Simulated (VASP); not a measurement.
# Os (Im-3m) in VASP: a series of runs

The runs below take Os through single point, with r2SCAN.

Everything below comes from runs of VASP 6.6.1. Logs are shortened: lines on timing, memory, paths and dates and some standing lists are left out, and cuts for length are marked.

## 1. The cell of the first run

It takes space group Im-3m (No. 229, cubic). The conventional cell has a = 3.030 Å, b = 3.030 Å, c = 3.030 Å, α = 90.00°, β = 90.00°, γ = 90.00°. Os (site symmetry m-3m) has 14 Os at 2.62 to 3.03 Å within 3.5 Å.

This isn't the form of Os at room conditions, which is hcp.

## 2. Single point, r2SCAN (13.91 Å³/atom)

POSCAR

```
Os
1.0
   -1.5149375016      1.5149375016      1.5149375016
    1.5149375016     -1.5149375016      1.5149375016
    1.5149375016      1.5149375016     -1.5149375016
Os
1
Direct
    0.0000000000      0.0000000000      0.0000000000
```

INCAR.step1

```
PREC = Accurate
ENCUT = 520
ISMEAR = -1
SIGMA = 0.1
LREAL = False
LASPH = True
NELM = 100
NBANDS = 10
GGA = PE
ALGO = Normal
EDIFF = 1E-4
LWAVE = True
LCHARG = False
```

INCAR.step2

```
PREC = Accurate
ENCUT = 520
EDIFF = 1E-7
ISMEAR = -1
SIGMA = 0.1
LREAL = False
LASPH = True
NELM = 100
ALGO = Normal
ISIF = 2
LWAVE = False
LCHARG = False
METAGGA = R2SCAN
LMIXTAU = True
NBANDS = 10
ISTART = 1
```

KPOINTS

```
Automatic mesh
0
Gamma
  16 16 16
```

Potentials or basis: VASP PAW PBE potentials, release 64 (Os).

Command:

```
cat potpaw_PBE.64/Os/POTCAR > POTCAR
cp INCAR.step1 INCAR
mpirun -np 1 vasp_std > vasp.out
cp INCAR.step2 INCAR
mpirun -np 1 vasp_std > vasp.out
```

OUTCAR:

```text
PREC = Accurate
   ENCUT = 520
   EDIFF = 1E-7
   ISMEAR = -1
   LREAL = False
   LASPH = True
   NELM = 100
   ISIF = 2
   METAGGA = R2SCAN
   ISTART = 1

 ion  position               nearest neighbor table
   1  0.000  0.000  0.000-

  LATTYP: Found a body centered cubic cell.
 ALAT       =     3.0298750032

  Lattice vectors:

 A1 = (  -1.5149375016,   1.5149375016,   1.5149375016)
 A2 = (   1.5149375016,  -1.5149375016,   1.5149375016)
 A3 = (   1.5149375016,   1.5149375016,  -1.5149375016)

Analysis of symmetry for initial positions (statically):
=====================================================================
 Subroutine PRICEL returns:
 Original cell was already a primitive cell.

 Routine SETGRP: Setting up the symmetry group for a
 body centered cubic supercell.

 Subroutine GETGRP returns: Found 48 space group operations
 (whereof 48 operations were pure point group operations)
 out of a pool of 48 trial point group operations.

The static configuration has the point symmetry O_h .

Analysis of symmetry for dynamics (positions and initial velocities):
=====================================================================
 Subroutine PRICEL returns:
 Original cell was already a primitive cell.

 Routine SETGRP: Setting up the symmetry group for a
 body centered cubic supercell.

 Subroutine GETGRP returns: Found 48 space group operations
 (whereof 48 operations were pure point group operations)
 out of a pool of 48 trial point group operations.

The dynamic configuration has the point symmetry O_h .

 Subroutine INISYM returns: Found 48 space group operations
 (whereof 48 operations are pure point group operations),
 and found     1 'primitive' translations

----------------------------------------------------------------------------------------

                                     Primitive cell

  volume of cell :      13.9073

  direct lattice vectors                    reciprocal lattice vectors
    -1.514937502  1.514937502  1.514937502     0.000000000  0.330046619  0.330046619
     1.514937502 -1.514937502  1.514937502     0.330046619  0.000000000  0.330046619
     1.514937502  1.514937502 -1.514937502     0.330046619  0.330046619  0.000000000

  length of vectors
     2.623948723  2.623948723  2.623948723     0.466756404  0.466756404  0.466756404

  position of ions in fractional coordinates (direct lattice)
     0.000000000  0.000000000  0.000000000

  ion indices of the primitive-cell ions
   primitive index   ion index
                 1           1

----------------------------------------------------------------------------------------

 KPOINTS: Automatic mesh

Automatic generation of k-mesh.
 Grid dimensions read from file:
 generate k-points for:   16   16   16

 Generating k-lattice:

  Cartesian coordinates                     Fractional coordinates (reciprocal lattice)
     0.000000000  0.020627914  0.020627914     0.062500000  0.000000000  0.000000000
     0.020627914  0.000000000  0.020627914     0.000000000  0.062500000  0.000000000
     0.020627914  0.020627914  0.000000000     0.000000000  0.000000000  0.062500000

  Length of vectors
     0.029172275  0.029172275  0.029172275

  Shift w.r.t. Gamma in fractional coordinates (k-lattice)
     0.000000000  0.000000000  0.000000000

 Subroutine IBZKPT returns following result:
 ===========================================

 Found    145 irreducible k-points:

 Following reciprocal coordinates:
            Coordinates               Weight
  0.000000  0.000000  0.000000      1.000000
  0.062500  0.000000  0.000000     12.000000
  0.125000  0.000000  0.000000     12.000000
  0.187500  0.000000  0.000000     12.000000
  0.250000  0.000000  0.000000     12.000000
  0.312500  0.000000  0.000000     12.000000
[... 16 lines left out ...]
  0.187500  0.187500  0.000000     24.000000
  0.250000  0.187500  0.000000     48.000000
 [... further k-points ...]
   k-points           NKPTS =    145   k-points in BZ     NKDIM =    145   number of bands    NBANDS=     10
   number of dos      NEDOS =    301   number of ions     NIONS =      1
   total plane-waves  NPLWV =   8000
   dimension x,y,z NGX =    20 NGY =   20 NGZ =   20
   dimension x,y,z NGXF=    40 NGYF=   40 NGZF=   40
   ions per type =               1
   NGX,Y,Z   is equivalent  to a cutoff of  12.67, 12.67, 12.67 a.u.
   NGXF,Y,Z  is equivalent  to a cutoff of  25.34, 25.34, 25.34 a.u.
 SYSTEM =  unknown system
   PREC   = accura    normal or accurate (medium, high low for compatibility)
   ISTART =      1    job   : 0-new  1-cont  2-samecut
   ICHARG =      0    charge: 1-file 2-atom 10-const
   ISPIN  =      1    spin polarized calculation?
   LNONCOLLINEAR =      F non collinear calculations
   LSORBIT =      F    spin-orbit coupling
   LASPH  =      T    aspherical Exc in radial PAW
   ENCUT  =  520.0 eV  38.22 Ry    6.18 a.u.   4.88  4.88  4.88*2*pi/ulx,y,z
   NELM   =    100;   NELMIN=  2; NELMDL=  0     # of ELM steps
   EDIFF  = 0.1E-06   stopping-criterion for ELM
   LREAL  =      F    real-space projection
   EDIFFG = 0.1E-05   stopping-criterion for IOM
   NSW    =      0    number of steps for IOM
   IBRION =     -1    ionic relax: 0-MD 1-quasi-New 2-CG
   NFREE  =      0    steps in history (QN), initial steepest desc. (CG)
   ISIF   =      2    stress and relaxation
   ISYM   =      2    0-nonsym 1-usesym 2-fastsym
   POTIM  = 0.5000    time-step for ionic-motion
   TEBEG  =    0.0;   TEEND  =   0.0 temperature during run
   PSTRESS=    0.0 pullay stress
   NELECT =       8.0000    total number of electrons
   NUPDOWN=      -1.0000    fix difference up-down
   EMIN   =  10.00;   EMAX   =-10.00  energy-range for DOS
   EFERMI =   0.00;   METHOD = LEGACY
   ISMEAR =    -1;   SIGMA  =   0.10  broadening in eV -4-tet -1-fermi 0-gaus
   EFERMI_NEDOS =   21; number of points for ismear=-14 and -15
   IALGO  =     38    algorithm
   IMIX   =      4    mixing-type and parameters
     AMIX     =   0.40;   BMIX     =  1.00
     AMIX_MAG =   1.60;   BMIX_MAG =  1.00
  volume/ion in A,a.u.               =      13.91        93.85
  Fermi-wavevector in a.u.,A,eV,Ry     =   1.361518  2.572896 25.221552  1.853732
  Thomas-Fermi vector in A             =   2.488087
   LORBIT       =      0    0 simple, 1 ext, 2 COOP (PROOUT), +10 PAW based schemes
   METAGGA = R2SCAN    functional components
   LHFCALC =     F    Hartree Fock is set to
   AEXX    =    0.0000 exact exchange contribution
   IVDW    =     0    specifies the selected vdW correction
   LEPSILON=     F    determine dielectric tensor
   LRPA    =     F    only Hartree local field effects (RPA)
 non-spin polarized calculation
  energy-cutoff  :      520.00
  volume of cell :       13.91
 maximum number of plane-waves:       386
   NGX =  9   NGY =  9   NGZ =  9

 number of electron       8.0000001 magnetization

 Free energy of the ion-electron system (eV)
  ---------------------------------------------------
  ext. energy  EPLUGINS =         0.00000000
  ---------------------------------------------------
  free energy    TOTEN  =       -52.05816610 eV

  energy without entropy =      -52.01430895  energy(sigma->0) =      -52.03623753

 E-fermi :   9.7031     XC(G=0): -15.4167

 val. band max:        9.6964651929   @ k =   0.1875   0.1250   0.1250
 cond. band min:       9.7083118614   @ k =  -0.3750  -0.3750   0.0625
 fundamental gap:      0.0118466685
 Fermi energy:         9.7030999159

 k-point     1 :       0.0000    0.0000    0.0000
  band No.  band energies     occupation
      1      -2.1336      2.00000
      2       5.9389      2.00000
      3       5.9389      2.00000
      4       5.9389      2.00000
      5       9.6371      1.31850
      6       9.6371      1.31850
      7      26.7407      0.00000
      8      26.7407      0.00000
      9      26.7407      0.00000
     10      39.7058      0.00000

 k-point     2 :       0.0625    0.0000    0.0000
  band No.  band energies     occupation
      1      -1.9291      2.00000
      2       5.8320      2.00000
      3       5.9264      2.00000
      4       6.1302      2.00000
      5       9.4805      1.80511
      6       9.6431      1.29154
      7      26.8867      0.00000
      8      27.0768      0.00000
      9      27.1239      0.00000
     10      37.8378      0.00000

 k-point     3 :       0.1250    0.0000    0.0000
  band No.  band energies     occupation
      1      -1.3438      2.00000
      2       5.5389      2.00000
      3       5.8606      2.00000
      4       6.6946      2.00000
      5       9.1526      1.99190
      6       9.6682      1.17266
      7      27.1889      0.00000
      8      27.9918      0.00000
      9      28.0526      0.00000
     10      35.5573      0.00000

 k-point     4 :       0.1875    0.0000    0.0000
  band No.  band energies     occupation
      1      -0.4777      2.00000
      2       5.1283      2.00000
      3       5.7203      2.00000
      4       7.6028      2.00000
      5       8.9375      1.99905
      6       9.7291      0.87095
      7      27.1716      0.00000
      8      28.3692      0.00000
      9      29.5848      0.00000
     10      34.3165      0.00000
[... 222 lines left out ...]
 k-point    22 :       0.4375    0.1250   -0.0000
  band No.  band energies     occupation
      1       1.7170      2.00000
      2       3.8175      2.00000
      3       7.6428      2.00000
      4       9.3548      1.94039
      5      10.9385      0.00001
      6      14.6554      0.00000
      7      19.1371      0.00000
      8      23.5069      0.00000
      9      27.1134      0.00000
     10      35.4437      0.00000

 k-point    23 :       0.1875    0.1875    0.0000
  band No.  band energies     occupation
      1       1.7860      2.00000
      2       4.5502      2.00000
      3       4.8894      2.00000
      4       8.6941      1.99992
      5      10.2876      0.00577
      6      11.2212      0.00000
      7      24.5610      0.00000
      8      26.9153      0.00000
      9      29.7131      0.00000
     10      31.2360      0.00000

 k-point    24 :       0.2500    0.1875    0.0000
  band No.  band energies     occupation
      1       2.2730      2.00000
      2       4.2618      2.00000
      3       5.2766      2.00000
      4       8.9376      1.99905
      5      10.3986      0.00191
      6      12.9226      0.00000
      7      22.5305      0.00000
      8      25.6251      0.00000
      9      28.2939      0.00000
     10      32.4235      0.00000

 [... further k-points ...]
[... 5 lines left out ...]
  --------------------------------------------------------------------------------------
  -------------------------------------------------------------------------------------
  Total        1.6488397      1.6488397      1.6488397      0.0000000      0.0000000      0.0000000
  in kB      189.9524361    189.9524361    189.9524361      0.0000000      0.0000000      0.0000000
  external PRESSURE =     189.9524361 kB  Pullay stress =       0.0000000 kB

 VOLUME and BASIS-vectors are now :
 -----------------------------------------------------------------------------
  energy-cutoff  :      520.00
  volume of cell :       13.91
      direct lattice vectors                 reciprocal lattice vectors
    -1.514937502  1.514937502  1.514937502     0.000000000  0.330046619  0.330046619
     1.514937502 -1.514937502  1.514937502     0.330046619  0.000000000  0.330046619
     1.514937502  1.514937502 -1.514937502     0.330046619  0.330046619  0.000000000

 POSITION                                       TOTAL-FORCE (eV/Angst)
 -----------------------------------------------------------------------------------
      0.00000      0.00000      0.00000         0.000000     -0.000000     -0.000000
 -----------------------------------------------------------------------------------
    total drift:                                0.000000     -0.000000      0.000000

  FREE ENERGIE OF THE ION-ELECTRON SYSTEM (eV)
  ---------------------------------------------------
  free  energy   TOTEN  =       -52.0581661045 eV

  energy  without entropy=      -52.0143089533  energy(sigma->0) =      -52.03623753
```

Run time: 60 s. Hardware: 1 thread of Oxide Virtual Turin-like, shared host; peak memory 0.11 GiB.

What came out:

| Item | Value |
| --- | --- |
| Free energy | -52.0582 eV |
| Pressure | 19.0 GPa |
| Band gap on the k mesh | zero (bands 4 and 5 overlap by 4.89 eV) |

Levels at points of the mesh, in eV from the Fermi level:
| k point | band 1 | band 2 | band 3 | band 4 | band 5 | band 6 | band 7 | band 8 | band 9 |
| --- | --- | --- | --- | --- | --- | --- | --- | --- | --- |
| (0.00, 0.00, 0.00) | -11.84 | -3.76 | -3.76 | -3.76 | -0.07 | -0.07 | 17.04 | 17.04 | 17.04 |
| (0.50, 0.00, 0.00) | -8.53 | -6.05 | -0.32 | -0.22 | 0.66 | 3.50 | 9.97 | 13.10 | 18.42 |
| (0.50, 0.50, 0.50) | -8.13 | -8.13 | 2.59 | 2.59 | 2.59 | 8.45 | 8.45 | 8.45 | 17.10 |

Caveat: the cell stands under pressure; the PAW data sets were made with another functional, which shifts forces and pressure a little; spin-orbit coupling is left out, which moves the levels of the heavy elements.

## 3. Single point, r2SCAN (14.49 Å³/atom)

This run uses another cell than the first one, of 14.49 Å³/atom.

POSCAR

```
Os
1.0
   -1.5356926492      1.5356926492      1.5356926492
    1.5356926492     -1.5356926492      1.5356926492
    1.5356926492      1.5356926492     -1.5356926492
Os
1
Direct
    0.0000000000      0.0000000000      0.0000000000
```

INCAR.step1

```
ALGO = Normal
EDIFF = 1E-4
ENCUT = 520
GGA = PE
ISMEAR = -1
LASPH = T
LCHARG = F
LREAL = F
LWAVE = T
NBANDS = 10
NELM = 80
PREC = Accurate
SIGMA = 0.1
```

INCAR.step2

```
ALGO = Normal
EDIFF = 1E-7
ENCUT = 520
ISIF = 2
ISMEAR = -1
ISTART = 1
LASPH = T
LCHARG = F
LMIXTAU = T
LREAL = F
LWAVE = F
METAGGA = R2SCAN
NBANDS = 10
NELM = 80
PREC = Accurate
SIGMA = 0.1
```

KPOINTS

```
k-points
0
Gamma
  16 16 16
```

Potentials or basis: VASP PAW PBE potentials, release 64 (Os).

Command:

```
cat potpaw_PBE.64/Os/POTCAR > POTCAR
cp INCAR.step1 INCAR
mpirun -np 1 vasp_std > vasp.out
cp INCAR.step2 INCAR
mpirun -np 1 vasp_std > vasp.out
```

OUTCAR:

```text
EDIFF = 1E-7
   ENCUT = 520
   ISIF = 2
   ISMEAR = -1
   ISTART = 1
   LASPH = T
   LREAL = F
   METAGGA = R2SCAN
   NELM = 80
   PREC = Accurate

 ion  position               nearest neighbor table
   1  0.000  0.000  0.000-

  LATTYP: Found a body centered cubic cell.
 ALAT       =     3.0713852984

  Lattice vectors:

 A1 = (  -1.5356926492,   1.5356926492,   1.5356926492)
 A2 = (   1.5356926492,  -1.5356926492,   1.5356926492)
[... 481 lines left out ...]
      1       1.9670      2.00000
      2       3.9357      2.00000
      3       4.8564      2.00000
      4       8.3620      1.99835
      5       9.7160      0.00319
      6      12.1003      0.00000
      7      21.4572      0.00000
      8      24.5490      0.00000
      9      27.1974      0.00000
     10      31.4456      0.00000

 [... further k-points ...]
[... 5 lines left out ...]
  --------------------------------------------------------------------------------------
  -------------------------------------------------------------------------------------
  Total        0.1186373      0.1186373      0.1186373     -0.0000000     -0.0000000      0.0000000
  in kB       13.1207545     13.1207545     13.1207545     -0.0000000     -0.0000000      0.0000000
  external PRESSURE =      13.1207545 kB  Pullay stress =       0.0000000 kB

 VOLUME and BASIS-vectors are now :
 -----------------------------------------------------------------------------
  energy-cutoff  :      520.00
  volume of cell :       14.49
      direct lattice vectors                 reciprocal lattice vectors
    -1.535692649  1.535692649  1.535692649     0.000000000  0.325585982  0.325585982
     1.535692649 -1.535692649  1.535692649     0.325585982  0.000000000  0.325585982
     1.535692649  1.535692649 -1.535692649     0.325585982  0.325585982  0.000000000

 POSITION                                       TOTAL-FORCE (eV/Angst)
 -----------------------------------------------------------------------------------
      0.00000      0.00000      0.00000        -0.000000      0.000000     -0.000000
 -----------------------------------------------------------------------------------
    total drift:                                0.000000     -0.000000      0.000000

  FREE ENERGIE OF THE ION-ELECTRON SYSTEM (eV)
  ---------------------------------------------------
  free  energy   TOTEN  =       -52.0939478766 eV

  energy  without entropy=      -52.0475222709  energy(sigma->0) =      -52.07073507
```

It took 77 s on 1 thread of Oxide Virtual Turin-like, shared host; peak memory 0.11 GiB.

Results:

```
Free energy            : -52.0939 eV
Pressure               : 1.3 GPa
Band gap on the k mesh : zero (bands 4 and 5 overlap by 4.57 eV)
```

Caveat: the PAW data sets were made with another functional, which shifts forces and pressure a little; spin-orbit coupling is left out, which moves the levels of the heavy elements.
